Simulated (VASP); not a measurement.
# Cd (P6_3/mmc) in VASP: electric field gradients with PBEsol

Aim: the electric field gradients of Cd with PBEsol.

All numbers are computed with VASP 6.6.1; they aren't measurements. Logs are shortened: lines on timing, memory, paths and dates and some standing lists are left out, and cuts for length are marked.

### 1 The cell of the first run

Symmetry: P6_3/mmc, No. 194, hexagonal system. Conventional cell: a = 2.979 Å, b = 2.979 Å, c = 5.618 Å, α = 90.00°, β = 90.00°, γ = 120.00°. Cd (site symmetry -6m2) has 12 Cd at 2.98 to 3.29 Å within 3.9 Å.

### 2 Electric field gradients, PBEsol

Contents of INCAR:

```
PREC = Accurate ; ENCUT = 400
EDIFF = 1E-8 ; ISMEAR = -1
SIGMA = 0.05 ; LREAL = False
LASPH = True ; NELM = 120
ALGO = Normal ; ISIF = 2
LWAVE = False ; LCHARG = False
GGA = PS ; LEFG = True
NBANDS = 19 ; GGA_COMPAT = False
```

Contents of KPOINTS:

```
regular mesh
0
Gamma
  6 6 3
```

Contents of POSCAR:

```
Cd
1.0
    2.9788700000      0.0000000000      0.0000000000
   -1.4894350000      2.5797770946      0.0000000000
    0.0000000000      0.0000000000      5.6176500000
Cd
2
Direct
    0.3333333333      0.6666666667      0.2500000000
    0.6666666667      0.3333333333      0.7500000000
```

Potentials or basis: VASP PAW PBE potentials, release 64 (Cd).

Command:

```
$ cat potpaw_PBE.64/Cd/POTCAR > POTCAR
$ mpirun -np 1 vasp_std > vasp.out
```

OUTCAR:

```text
PREC = Accurate
   ENCUT = 400
   EDIFF = 1E-8
   ISMEAR = -1
   LREAL = False
   LASPH = True
   NELM = 120
   ISIF = 2
   GGA = PS

 ion  position               nearest neighbor table
   1  0.333  0.667  0.250-   2 3.29   2 3.29   2 3.29   2 3.29   2 3.29   2 3.29
   2  0.667  0.333  0.750-   1 3.29   1 3.29   1 3.29   1 3.29   1 3.29   1 3.29

  LATTYP: Found a hexagonal cell.
 ALAT       =     2.9788700000
 C/A-ratio  =     1.8858325472

  Lattice vectors:

 A1 = (   2.9788700000,   0.0000000000,   0.0000000000)
 A2 = (  -1.4894350000,   2.5797770946,   0.0000000000)
 A3 = (   0.0000000000,   0.0000000000,   5.6176500000)

Analysis of symmetry for initial positions (statically):
=====================================================================
 Subroutine PRICEL returns:
 Original cell was already a primitive cell.

 Routine SETGRP: Setting up the symmetry group for a
 hexagonal supercell.

 Subroutine GETGRP returns: Found 24 space group operations
 (whereof 12 operations were pure point group operations)
 out of a pool of 24 trial point group operations.

The static configuration has the point symmetry D_3d.
 The point group associated with its full space group is D_6h.

Analysis of symmetry for dynamics (positions and initial velocities):
=====================================================================
 Subroutine PRICEL returns:
 Original cell was already a primitive cell.

 Routine SETGRP: Setting up the symmetry group for a
 hexagonal supercell.

 Subroutine GETGRP returns: Found 24 space group operations
 (whereof 12 operations were pure point group operations)
 out of a pool of 24 trial point group operations.

The dynamic configuration has the point symmetry D_3d.
 The point group associated with its full space group is D_6h.

 Subroutine INISYM returns: Found 24 space group operations
 (whereof 12 operations are pure point group operations),
 and found     1 'primitive' translations

----------------------------------------------------------------------------------------

                                     Primitive cell

  volume of cell :      43.1706

  direct lattice vectors                    reciprocal lattice vectors
     2.978870000  0.000000000  0.000000000     0.335697765  0.193815195  0.000000000
    -1.489435000  2.579777095  0.000000000     0.000000000  0.387630389  0.000000000
     0.000000000  0.000000000  5.617650000     0.000000000  0.000000000  0.178010378

  length of vectors
     2.978870000  2.978870000  5.617650000     0.387630390  0.387630389  0.178010378

  position of ions in fractional coordinates (direct lattice)
     0.333333333  0.666666667  0.250000000
     0.666666667  0.333333333  0.750000000

  ion indices of the primitive-cell ions
   primitive index   ion index
                 1           1
                 2           2

----------------------------------------------------------------------------------------

 KPOINTS: regular mesh

Automatic generation of k-mesh.
 Grid dimensions read from file:
 generate k-points for:    6    6    3

 Generating k-lattice:

  Cartesian coordinates                     Fractional coordinates (reciprocal lattice)
     0.055949627  0.032302532  0.000000000     0.166666667  0.000000000  0.000000000
     0.000000000  0.064605065  0.000000000     0.000000000  0.166666667  0.000000000
     0.000000000  0.000000000  0.059336793     0.000000000  0.000000000  0.333333333

  Length of vectors
     0.064605065  0.064605065  0.059336793

  Shift w.r.t. Gamma in fractional coordinates (k-lattice)
     0.000000000  0.000000000  0.000000000

 Subroutine IBZKPT returns following result:
 ===========================================

 Found     14 irreducible k-points:

 Following reciprocal coordinates:
            Coordinates               Weight
  0.000000  0.000000  0.000000      1.000000
  0.166667  0.000000  0.000000      6.000000
  0.333333  0.000000  0.000000      6.000000
  0.500000 -0.000000  0.000000      3.000000
  0.166667  0.166667  0.000000      6.000000
  0.333333  0.166667  0.000000     12.000000
  0.333333  0.333333  0.000000      2.000000
  0.000000  0.000000  0.333333      2.000000
  0.166667  0.000000  0.333333     12.000000
  0.333333  0.000000  0.333333     12.000000
  0.500000 -0.000000  0.333333      6.000000
  0.166667  0.166667  0.333333     12.000000
  0.333333  0.166667  0.333333     24.000000
  0.333333  0.333333  0.333333      4.000000
   k-points           NKPTS =     14   k-points in BZ     NKDIM =     14   number of bands    NBANDS=     19
   number of dos      NEDOS =    301   number of ions     NIONS =      2
   total plane-waves  NPLWV =  16000
   dimension x,y,z NGX =    20 NGY =   20 NGZ =   40
   dimension x,y,z NGXF=    40 NGYF=   40 NGZF=   80
   ions per type =               2
   NGX,Y,Z   is equivalent  to a cutoff of  11.16, 11.16, 11.84 a.u.
   NGXF,Y,Z  is equivalent  to a cutoff of  22.32, 22.32, 23.67 a.u.
 SYSTEM =  unknown system
   PREC   = accura    normal or accurate (medium, high low for compatibility)
   ISTART =      0    job   : 0-new  1-cont  2-samecut
   ICHARG =      2    charge: 1-file 2-atom 10-const
   ISPIN  =      1    spin polarized calculation?
   LNONCOLLINEAR =      F non collinear calculations
   LSORBIT =      F    spin-orbit coupling
   LASPH  =      T    aspherical Exc in radial PAW
   ENCUT  =  400.0 eV  29.40 Ry    5.42 a.u.   4.86  4.86  9.16*2*pi/ulx,y,z
   NELM   =    120;   NELMIN=  2; NELMDL= -5     # of ELM steps
   EDIFF  = 0.1E-07   stopping-criterion for ELM
   LREAL  =      F    real-space projection
   EDIFFG = 0.1E-06   stopping-criterion for IOM
   NSW    =      0    number of steps for IOM
   IBRION =     -1    ionic relax: 0-MD 1-quasi-New 2-CG
   NFREE  =      0    steps in history (QN), initial steepest desc. (CG)
   ISIF   =      2    stress and relaxation
   ISYM   =      2    0-nonsym 1-usesym 2-fastsym
   POTIM  = 0.5000    time-step for ionic-motion
   TEBEG  =    0.0;   TEEND  =   0.0 temperature during run
   PSTRESS=    0.0 pullay stress
   NELECT =      24.0000    total number of electrons
   NUPDOWN=      -1.0000    fix difference up-down
   EMIN   =  10.00;   EMAX   =-10.00  energy-range for DOS
   EFERMI =   0.00;   METHOD = LEGACY
   ISMEAR =    -1;   SIGMA  =   0.05  broadening in eV -4-tet -1-fermi 0-gaus
   EFERMI_NEDOS =   21; number of points for ismear=-14 and -15
   IALGO  =     38    algorithm
   IMIX   =      4    mixing-type and parameters
     AMIX     =   0.40;   BMIX     =  1.00
     AMIX_MAG =   1.60;   BMIX_MAG =  1.00
  volume/ion in A,a.u.               =      21.59       145.66
  Fermi-wavevector in a.u.,A,eV,Ry     =   1.346116  2.543790 24.654136  1.812028
  Thomas-Fermi vector in A             =   2.473974
   LORBIT       =      0    0 simple, 1 ext, 2 COOP (PROOUT), +10 PAW based schemes
   GGA     = PS    functional components
   LHFCALC =     F    Hartree Fock is set to
   AEXX    =    0.0000 exact exchange contribution
   IVDW    =     0    specifies the selected vdW correction
   LEPSILON=     F    determine dielectric tensor
   LRPA    =     F    only Hartree local field effects (RPA)
 non-spin polarized calculation
  energy-cutoff  :      400.00
  volume of cell :       43.17
 maximum number of plane-waves:       800
 NGX is ok and might be reduce to    20

 number of electron      24.0000016 magnetization

 Free energy of the ion-electron system (eV)
  ---------------------------------------------------
  ext. energy  EPLUGINS =         0.00000000
  ---------------------------------------------------
  free energy    TOTEN  =        -2.39072167 eV

  energy without entropy =       -2.37734224  energy(sigma->0) =       -2.38403196

 E-fermi :   3.2283     XC(G=0): -11.2113

 val. band max:        3.1806080217   @ k =   0.3333   0.3333   0.0000
 cond. band min:       3.2479144236   @ k =   0.3333   0.0000   0.0000
 fundamental gap:      0.0673064019
 Fermi energy:         3.2283213521

 k-point     1 :       0.0000    0.0000    0.0000
  band No.  band energies     occupation
      1      -7.0480      2.00000
      2      -6.7800      2.00000
      3      -6.4145      2.00000
      4      -6.4145      2.00000
      5      -6.3624      2.00000
      6      -6.3624      2.00000
[... 11 lines left out ...]
     18      17.6598      0.00000
     19      18.5037      0.00000
[... 265 lines left out ...]
 k-point    14 :       0.3333    0.3333    0.3333
  band No.  band energies     occupation
      1      -6.5329      2.00000
      2      -6.5329      2.00000
      3      -6.5317      2.00000
      4      -6.3136      2.00000
      5      -6.2239      2.00000
      6      -6.2239      2.00000
[... 11 lines left out ...]
     18      11.5425      0.00000
     19      12.8475      0.00000

------------------------ aborting loop because EDIFF is reached ----------------------------------------

  FORCE on cell =-STRESS in cart. coord.  units (eV):
  Direction    XX          YY          ZZ          XY          YZ          ZX
  --------------------------------------------------------------------------------------
  -------------------------------------------------------------------------------------
  Total       -0.5813538     -0.5813538     -0.2838204     -0.0000000      0.0000000      0.0000000
  in kB      -21.5755907    -21.5755907    -10.5333322     -0.0000000      0.0000000      0.0000000
  external PRESSURE =     -17.8948378 kB  Pullay stress =       0.0000000 kB

 VOLUME and BASIS-vectors are now :
 -----------------------------------------------------------------------------
  energy-cutoff  :      400.00
  volume of cell :       43.17
      direct lattice vectors                 reciprocal lattice vectors
     2.978870000  0.000000000  0.000000000     0.335697765  0.193815195  0.000000000
    -1.489435000  2.579777095  0.000000000     0.000000000  0.387630389  0.000000000
     0.000000000  0.000000000  5.617650000     0.000000000  0.000000000  0.178010378

 POSITION                                       TOTAL-FORCE (eV/Angst)
 -----------------------------------------------------------------------------------
     -0.00000      1.71985      1.40441        -0.000000      0.000000      0.000000
      1.48944      0.85993      4.21324         0.000000      0.000000     -0.000000
 -----------------------------------------------------------------------------------
    total drift:                               -0.000000      0.000000      0.000000

  FREE ENERGIE OF THE ION-ELECTRON SYSTEM (eV)
  ---------------------------------------------------
  free  energy   TOTEN  =        -2.3907216734 eV

  energy  without entropy=       -2.3773422373  energy(sigma->0) =       -2.38403196

 Electric field gradients (V/A^2)
---------------------------------------------------------------------
 ion       V_xx      V_yy      V_zz      V_xy      V_xz      V_yz
---------------------------------------------------------------------
   1     -21.616   -21.614    43.230     0.002     0.000    -0.000
   2     -21.616   -21.614    43.230     0.002    -0.000     0.000
---------------------------------------------------------------------

 Electric field gradients after diagonalization (V/A^2)
 (convention: |V_zz| > |V_xx| > |V_yy|)
----------------------------------------------------------------------
 ion       V_xx      V_yy      V_zz     asymmetry (V_yy - V_xx)/ V_zz
----------------------------------------------------------------------
   1     -21.617   -21.612    43.230       0.000
   2     -21.617   -21.612    43.230       0.000
----------------------------------------------------------------------

           NMR quadrupolar parameters

 Cq : quadrupolar parameter    Cq=e*Q*V_zz/h
 eta: asymmetry parameters     (V_yy - V_xx)/ V_zz
 Q  : nuclear electric quadrupole moment in mb (millibarn)
----------------------------------------------------------------------
 ion       Cq(MHz)       eta       Q (mb)
----------------------------------------------------------------------
   1       0.105       0.000       1.000
   2       0.105       0.000       1.000
----------------------------------------------------------------------
```

Run time: 10 s. Hardware: 1 thread of Intel Xeon 8481C, shared host; peak memory 0.14 GiB.

Results:

```
Free energy                             : -2.3907 eV
Pressure                                : -1.8 GPa
Band gap on the k mesh                  : zero (bands 12 and 13 overlap by 3.68 eV)
Largest electric field gradient by atom : Cd +43.2 V/Å²
```

Electric field gradients, principal values (V/Å²):
| atom | least | middle | greatest (by size) |
| --- | --- | --- | --- |
| 1 Cd | -21.612 | -21.617 | 43.230 |
| 2 Cd | -21.612 | -21.617 | 43.230 |

Caveat: the k points lie up to 0.41 Å⁻¹ apart, too coarse for converged energies and pressures of a metal; without QUAD_EFG the Cq values of the log hold for a quadrupole moment of 1 mb, not for the nuclei; the PAW data sets were made with another functional, which shifts forces and pressure a little.

The gap in the log of VASP goes by the Fermi energy; the results here count the filled bands.